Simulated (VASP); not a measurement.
Runs of VASP 6.6.1 on WC. Symmetry: Fm-3m, No. 225, cubic system. Conventional cell: a = 4.385 Å, b = 4.385 Å, c = 4.385 Å, α = 90.00°, β = 90.00°, γ = 90.00°. W (site symmetry m-3m) has 6 C at 2.19 Å within 2.9 Å. C (site symmetry m-3m) has 6 W at 2.19 Å within 2.9 Å. 

```csv
k mesh,gap on the mesh (eV),pressure (GPa)
9 × 9 × 9,none,(a)
7 × 7 × 7,none,-14.2
3 × 3 × 3,none,(b)
4 × 4 × 4,none,-15.2
5 × 5 × 5,none,-14.5
```

Alike in all rows: task single point; level LDA; potentials or basis VASP PAW LDA potentials, release 64 (W_sv, C); no spin polarisation; cell as given; cutoff (eV) 520; smearing methfessel-paxton 0.1 eV.

Problem. Estimate the missing entries.

Solution. (a) -13.5; (b) -7.1.

Caveats: some runs use coarse meshes; spin-orbit coupling is left out, which moves the levels of the heavy elements.

A k mesh can miss the band edges, and the runs leave out spin-orbit coupling on W.

A gap of «none» marks levels without a gap at the run's occupations.

Run times: 5 timed runs behind this (LDA single point; inputs of 2 atoms) needed 2.5 to 7 s of wall time each (median 3.5 s), on one MPI rank of Intel Xeon Platinum 8259CL (Skylake/Cascade Lake). Launch command: `mpirun -np 1 vasp_std > vasp.out`. The hosts were shared with other jobs, which can slow a run.
